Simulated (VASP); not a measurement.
# ZnS in VASP: single point with PBEsol

Aim: the single point of ZnS with PBEsol.

All numbers are computed with VASP 6.6.1; they aren't measurements. Logs are shortened: lines on timing, memory, paths and dates and some standing lists are left out, and cuts for length are marked.

**1. The cell of the first run**

The cell holds a slab with vacuum, 2 atoms: a = 3.605 Å, b = 3.605 Å, c = 18.000 Å, α = 90.00°, β = 90.00°, γ = 120.00°.

**2. Single point, PBEsol**

Contents of INCAR:

```
SYSTEM = ZnS
ALGO = Normal
DIPOL = 0.5 0.5 0.513
EDIFF = 1E-6
ENCUT = 400
GGA = PS
GGA_COMPAT = .False.
IDIPOL = 3
ISIF = 2
ISMEAR = 0
LASPH = .True.
LCHARG = .False.
LDIPOL = .True.
LREAL = .False.
LWAVE = .False.
NBANDS = 16
NELM = 120
NELMDL = -8
PREC = Accurate
SIGMA = 0.02
```

Contents of KPOINTS:

```
k-points
0
Gamma
  6 6 1
  0 0 0
```

Contents of POSCAR:

```
ZnS
1.0
    3.6053010000      0.0000000000      0.0000000000
   -1.8026510000      3.1222820000      0.0000000000
    0.0000000000      0.0000000000     18.0000000000
Zn S
1 1
Direct
    0.3333333300      0.6666666700      0.5000000000
    0.6666666700      0.3333333300      0.5260797800
```

Potentials or basis: VASP PAW PBE potentials, release 64 (Zn, S).

Run with:

```
$ cat potpaw_PBE.64/Zn/POTCAR potpaw_PBE.64/S/POTCAR > POTCAR
$ mpirun -np 1 vasp_std > vasp.out
```

OUTCAR:

```text
SYSTEM = ZnS
   EDIFF = 1E-6
   ENCUT = 400
   GGA = PS
   ISIF = 2
   ISMEAR = 0
   LASPH = .True.
   LREAL = .False.
   NELM = 120
   NELMDL = -8
   PREC = Accurate

 ion  position               nearest neighbor table
   1  0.333  0.667  0.500-   2 2.13   2 2.13   2 2.13
   2  0.667  0.333  0.526-   1 2.13   1 2.13   1 2.13

  LATTYP: Found a hexagonal cell.
 ALAT       =     3.6053010000
 C/A-ratio  =     4.9926483253

  Lattice vectors:

 A1 = (   3.6053010000,   0.0000000000,   0.0000000000)
 A2 = (  -1.8026510000,   3.1222820000,   0.0000000000)
 A3 = (   0.0000000000,   0.0000000000,  18.0000000000)

Analysis of symmetry for initial positions (statically):
=====================================================================
 Subroutine PRICEL returns:
 Original cell was already a primitive cell.

 Routine SETGRP: Setting up the symmetry group for a
 hexagonal supercell.

 Subroutine GETGRP returns: Found  6 space group operations
 (whereof  6 operations were pure point group operations)
 out of a pool of 24 trial point group operations.

The static configuration has the point symmetry C_3v.

Analysis of symmetry for dynamics (positions and initial velocities):
=====================================================================
 Subroutine PRICEL returns:
 Original cell was already a primitive cell.

 Routine SETGRP: Setting up the symmetry group for a
 hexagonal supercell.

 Subroutine GETGRP returns: Found  6 space group operations
 (whereof  6 operations were pure point group operations)
 out of a pool of 24 trial point group operations.

The dynamic configuration has the point symmetry C_3v.

 Subroutine INISYM returns: Found  6 space group operations
 (whereof  6 operations are pure point group operations),
 and found     1 'primitive' translations

----------------------------------------------------------------------------------------

                                     Primitive cell

  volume of cell :     202.6218

  direct lattice vectors                    reciprocal lattice vectors
     3.605301000  0.000000000  0.000000000     0.277369351  0.160139327  0.000000000
    -1.802651000  3.122282000  0.000000000     0.000000000  0.320278565  0.000000000
     0.000000000  0.000000000 18.000000000     0.000000000  0.000000000  0.055555556

  length of vectors
     3.605301000  3.605301030 18.000000000     0.320278568  0.320278565  0.055555556

  position of ions in fractional coordinates (direct lattice)
     0.333333330  0.666666670  0.500000000
     0.666666670  0.333333330  0.526079780

  ion indices of the primitive-cell ions
   primitive index   ion index
                 1           1
                 2           2

----------------------------------------------------------------------------------------

 KPOINTS: k-points

Automatic generation of k-mesh.
 Grid dimensions read from file:
 generate k-points for:    6    6    1

 Generating k-lattice:

  Cartesian coordinates                     Fractional coordinates (reciprocal lattice)
     0.046228225  0.026689888  0.000000000     0.166666667  0.000000000  0.000000000
     0.000000000  0.053379761  0.000000000     0.000000000  0.166666667  0.000000000
     0.000000000  0.000000000  0.055555556     0.000000000  0.000000000  1.000000000

  Length of vectors
     0.053379761  0.053379761  0.055555556

  Shift w.r.t. Gamma in fractional coordinates (k-lattice)
     0.000000000  0.000000000  0.000000000

 Subroutine IBZKPT returns following result:
 ===========================================

 Found      7 irreducible k-points:

 Following reciprocal coordinates:
            Coordinates               Weight
  0.000000  0.000000  0.000000      1.000000
  0.166667  0.000000  0.000000      6.000000
  0.333333  0.000000  0.000000      6.000000
  0.500000  0.000000  0.000000      3.000000
  0.166667  0.166667  0.000000      6.000000
  0.333333  0.166667  0.000000     12.000000
  0.333333  0.333333  0.000000      2.000000
   k-points           NKPTS =      7   k-points in BZ     NKDIM =      7   number of bands    NBANDS=     16
   number of dos      NEDOS =    301   number of ions     NIONS =      2
   total plane-waves  NPLWV =  69120
   dimension x,y,z NGX =    24 NGY =   24 NGZ =  120
   dimension x,y,z NGXF=    48 NGYF=   48 NGZF=  240
   ions per type =               1   1
   NGX,Y,Z   is equivalent  to a cutoff of  11.07, 11.07, 11.08 a.u.
   NGXF,Y,Z  is equivalent  to a cutoff of  22.13, 22.13, 22.17 a.u.
 SYSTEM =  ZnS
   PREC   = accura    normal or accurate (medium, high low for compatibility)
   ISTART =      0    job   : 0-new  1-cont  2-samecut
   ICHARG =      2    charge: 1-file 2-atom 10-const
   ISPIN  =      1    spin polarized calculation?
   LNONCOLLINEAR =      F non collinear calculations
   LSORBIT =      F    spin-orbit coupling
   LASPH  =      T    aspherical Exc in radial PAW
   ENCUT  =  400.0 eV  29.40 Ry    5.42 a.u.   5.88  5.88 29.35*2*pi/ulx,y,z
   NELM   =    120;   NELMIN=  2; NELMDL= -8     # of ELM steps
   EDIFF  = 0.1E-05   stopping-criterion for ELM
   LREAL  =      F    real-space projection
   EDIFFG = 0.1E-04   stopping-criterion for IOM
   NSW    =      0    number of steps for IOM
   IBRION =     -1    ionic relax: 0-MD 1-quasi-New 2-CG
   NFREE  =      0    steps in history (QN), initial steepest desc. (CG)
   ISIF   =      2    stress and relaxation
   ISYM   =      2    0-nonsym 1-usesym 2-fastsym
   POTIM  = 0.5000    time-step for ionic-motion
   TEBEG  =    0.0;   TEEND  =   0.0 temperature during run
   PSTRESS=    0.0 pullay stress
   NELECT =      18.0000    total number of electrons
   NUPDOWN=      -1.0000    fix difference up-down
   EMIN   =  10.00;   EMAX   =-10.00  energy-range for DOS
   EFERMI =   0.00;   METHOD = LEGACY
   ISMEAR =     0;   SIGMA  =   0.02  broadening in eV -4-tet -1-fermi 0-gaus
   EFERMI_NEDOS =   21; number of points for ismear=-14 and -15
   IALGO  =     38    algorithm
   IMIX   =      4    mixing-type and parameters
     AMIX     =   0.40;   BMIX     =  1.00
     AMIX_MAG =   1.60;   BMIX_MAG =  1.00
  volume/ion in A,a.u.               =     101.31       683.68
  Fermi-wavevector in a.u.,A,eV,Ry     =   0.730472  1.380392  7.259925  0.533589
  Thomas-Fermi vector in A             =   1.822450
   LORBIT       =      0    0 simple, 1 ext, 2 COOP (PROOUT), +10 PAW based schemes
   GGA     = PS    functional components
   LHFCALC =     F    Hartree Fock is set to
   AEXX    =    0.0000 exact exchange contribution
   IVDW    =     0    specifies the selected vdW correction
   LEPSILON=     F    determine dielectric tensor
   LRPA    =     F    only Hartree local field effects (RPA)
 non-spin polarized calculation
 Gauss-broadening in eV      SIGMA  =   0.02
  energy-cutoff  :      400.00
  volume of cell :      202.62
 maximum number of plane-waves:      3704
 NGX is ok and might be reduce to    24
   NGX = 11   NGY = 11   NGZ = 59

 dipolmoment           0.000000      0.000000     -0.000003 electrons x Angstroem

 number of electron      17.9999975 magnetization

 dipolmoment           0.000000      0.000000      0.086840 electrons x Angstroem

 Free energy of the ion-electron system (eV)
  ---------------------------------------------------
  ext. energy  EPLUGINS =         0.00000000
  ---------------------------------------------------
  free energy    TOTEN  =        -6.69685257 eV

  energy without entropy =       -6.69685257  energy(sigma->0) =       -6.69685257

 E-fermi :  -3.6952     XC(G=0):  -2.4393

 val. band max:       -3.8197246221   @ k =   0.0000   0.0000   0.0000
 cond. band min:      -1.0604614055   @ k =   0.0000   0.0000   0.0000
 fundamental gap:      2.7592632165
 Fermi energy:        -3.6951500098

 k-point     1 :       0.0000    0.0000    0.0000
  band No.  band energies     occupation
      1     -17.1916      2.00000
      2     -10.9719      2.00000
      3     -10.9719      2.00000
      4     -10.1776      2.00000
      5     -10.1658      2.00000
      6     -10.1658      2.00000
[... 8 lines left out ...]
     15       3.2680      0.00000
     16       3.3980      0.00000

 k-point     2 :       0.1667    0.0000    0.0000
  band No.  band energies     occupation
      1     -16.9730      2.00000
      2     -10.9841      2.00000
      3     -10.8799      2.00000
      4     -10.2695      2.00000
      5     -10.1682      2.00000
      6     -10.0929      2.00000
[... 8 lines left out ...]
     15       3.3420      0.00000
     16       3.8863      0.00000

 k-point     3 :       0.3333    0.0000    0.0000
  band No.  band energies     occupation
      1     -16.4767      2.00000
      2     -10.9107      2.00000
      3     -10.6840      2.00000
      4     -10.3402      2.00000
      5     -10.1603      2.00000
      6     -10.0138      2.00000
[... 8 lines left out ...]
     15       4.8241      0.00000
     16       4.9647      0.00000

 k-point     4 :       0.5000    0.0000    0.0000
  band No.  band energies     occupation
      1     -16.1892      2.00000
      2     -10.7735      2.00000
      3     -10.5840      2.00000
      4     -10.2838      2.00000
      5     -10.1417      2.00000
      6      -9.8946      2.00000
[... 8 lines left out ...]
     15       5.1108      0.00000
     16       5.3262      0.00000

 k-point     5 :       0.1667    0.1667    0.0000
  band No.  band energies     occupation
      1     -16.6114      2.00000
      2     -10.9427      2.00000
      3     -10.7334      2.00000
      4     -10.3342      2.00000
      5     -10.1705      2.00000
      6     -10.0318      2.00000
[... 8 lines left out ...]
     15       3.3521      0.00000
     16       4.6092      0.00000

 k-point     6 :       0.3333    0.1667    0.0000
  band No.  band energies     occupation
      1     -16.1993      2.00000
      2     -10.7421      2.00000
      3     -10.5857      2.00000
      4     -10.3417      2.00000
      5     -10.1777      2.00000
      6      -9.8717      2.00000
[... 8 lines left out ...]
     15       4.8585      0.00000
     16       5.3763      0.00000

 k-point     7 :       0.3333    0.3333    0.0000
  band No.  band energies     occupation
      1     -16.0577      2.00000
      2     -10.5467      2.00000
      3     -10.5454      2.00000
      4     -10.3476      2.00000
      5     -10.2690      2.00000
      6      -9.5908      2.00000
[... 8 lines left out ...]
     15       5.6864      0.00000
     16       6.0148      0.00000

------------------------ aborting loop because EDIFF is reached ----------------------------------------

 vacuum level on the upper side and lower side of the slab       (xc-potential included)         0.509        -0.802

  FORCE on cell =-STRESS in cart. coord.  units (eV):
  Direction    XX          YY          ZZ          XY          YZ          ZX
  --------------------------------------------------------------------------------------
  -------------------------------------------------------------------------------------
  Total        4.1323405      4.1323398     -0.0450294     -0.0000007      0.0000000      0.0000000
  in kB       32.6753704     32.6753651     -0.3560577     -0.0000052      0.0000000      0.0000000
  external PRESSURE =      21.6648926 kB  Pullay stress =       0.0000000 kB

 VOLUME and BASIS-vectors are now :
 -----------------------------------------------------------------------------
  energy-cutoff  :      400.00
  volume of cell :      202.62
      direct lattice vectors                 reciprocal lattice vectors
     3.605301000  0.000000000  0.000000000     0.277369351  0.160139327  0.000000000
    -1.802651000  3.122282000  0.000000000     0.000000000  0.320278565  0.000000000
     0.000000000  0.000000000 18.000000000     0.000000000  0.000000000  0.055555556

 POSITION                                       TOTAL-FORCE (eV/Angst)
 -----------------------------------------------------------------------------------
     -0.00000      2.08152      9.00000         0.000000      0.000000     -0.030249
      1.80265      1.04076      9.46944        -0.000000     -0.000000      0.030249
 -----------------------------------------------------------------------------------
    total drift:                                0.000014     -0.000007     -0.000431

  FREE ENERGIE OF THE ION-ELECTRON SYSTEM (eV)
  ---------------------------------------------------
  free  energy   TOTEN  =        -6.6968525682 eV

  energy  without entropy=       -6.6968525682  energy(sigma->0) =       -6.69685257

 vacuum level on the upper side and lower side of the slab         2.023         0.694
```

It took 30 s on 1 thread of Intel Xeon 8481C, shared host; peak memory 0.24 GiB.

Results:

| Item | Value |
| --- | --- |
| Free energy | -6.6969 eV |
| Largest force | 0.030 eV/Å |
| Band gap on the k mesh | 2.76 eV |

Forces in eV/Å, atoms in the order of the input:
```
Zn   0.000  0.000 -0.030
S    0.000  0.000  0.030
```

Levels at points of the mesh, in eV from the valence-band top:
```
           k point  band 5  band 6  band 7  band 8  band 9  band 10  band 11  band 12  band 13  band 14
(0.00, 0.00, 0.00)   -6.35   -6.35   -2.90    0.00    0.00     2.76     4.40     5.24     5.63     6.50
(0.50, 0.00, 0.00)   -6.32   -6.07   -5.23   -1.87   -1.22     3.34     4.41     7.22     8.05     8.84
```

Caveat: the PAW data sets were made with another functional, which shifts forces and pressure a little.
